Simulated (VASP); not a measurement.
Wanted: the native input for a VASP 6.6.1 run.

```yaml
Task: single point
Functional: HSE06
Potentials_or_basis: VASP PAW PBE potentials, release 64 (Na_pv, I)
Cutoff: 520 eV
k_mesh: 6 × 6 × 6
Occupations: gaussian, width 0.01 eV
Spin: no spin polarisation
Dipole_correction: no
Grid_for_exact_exchange_PRECFOCK: Normal
Further_INCAR_settings: ALGO = Normal; EDIFF = 1e-07; NBANDS = 14
Share_of_exact_exchange: 0.25
Screening_parameter: 0.2079 1/Å
```

The system is NaI.

```
Na I
1.0
     0.08613    3.31585    3.31585
     3.31585    0.08613    3.31585
     3.31585    3.31585    0.08613
Na I
1 1
Direct
  0.00000 0.00000 0.00000
  0.50000 0.50000 0.50000
```

This cell differs from its parent crystal: strain along [111] +4.0%.

The input as run:

POSCAR

```
NaI
1.0
    0.0861258803      3.3158463918      3.3158463918
    3.3158463918      0.0861258803      3.3158463918
    3.3158463918      3.3158463918      0.0861258803
Na I
1 1
Direct
    0.0000000000      0.0000000000      0.0000000000
    0.5000000000      0.5000000000      0.5000000000
```

INCAR.step1

```
PREC     = Accurate       # precision mode
ENCUT    = 520            # plane-wave cutoff, eV
EDIFF    = 1E-5           # SCF threshold, eV
ISMEAR   = 0              # smearing method
SIGMA    = 0.01           # smearing width, eV
LREAL    = F              # projectors in reciprocal space
LASPH    = T              # aspherical terms in the spheres
NELM     = 60             # most SCF steps
ALGO     = Normal         # electronic algorithm
ISIF     = 2              # what is computed and relaxed
LWAVE    = T              # write WAVECAR
LCHARG   = F              # write CHGCAR
NBANDS   = 14             # bands
GGA      = PE             # functional
KPAR     = 2
```

INCAR.step2

```
PREC     = Accurate       # precision mode
ENCUT    = 520            # plane-wave cutoff, eV
EDIFF    = 1E-7           # SCF threshold, eV
ISMEAR   = 0              # smearing method
SIGMA    = 0.01           # smearing width, eV
LREAL    = F              # projectors in reciprocal space
LASPH    = T              # aspherical terms in the spheres
NELM     = 60             # most SCF steps
ALGO     = Normal         # electronic algorithm
ISIF     = 2              # what is computed and relaxed
LWAVE    = F              # write WAVECAR
LCHARG   = F              # write CHGCAR
GGA      = PE             # functional
LHFCALC  = T              # exact exchange
HFSCREEN = 0.2079         # screening, 1/A
PRECFOCK = Normal       
NBANDS   = 14             # bands
ISTART   = 1            
KPAR     = 2
```

KPOINTS

```
regular mesh
0
Gamma
  6 6 6
```

Potentials or basis: VASP PAW PBE potentials, release 64 (Na_pv, I).

The run is started by

```sh
$ cat potpaw_PBE.64/Na_pv/POTCAR potpaw_PBE.64/I/POTCAR > POTCAR
$ cp INCAR.step1 INCAR
$ mpirun -np 2 vasp_std > vasp.out
$ cp INCAR.step2 INCAR
$ mpirun -np 2 vasp_std > vasp.out
```

Results of the run:

```json
{
 "Pressure": "-0.4 GPa",
 "Band gap on the k mesh": "4.49 eV"
}
```

Caveat: the cell differs from its parent crystal (strain along [111] +4.0%); the PAW data sets were made with another functional, which shifts forces and pressure a little; spin-orbit coupling is left out, which moves the levels of the heavy elements.

Wall time 45 min on 2 MPI ranks on Intel(R) Xeon(R) Platinum 8259CL CPU @ 2.50GHz (Skylake/Cascade Lake) (shared host), peak memory 0.34 GiB a rank.
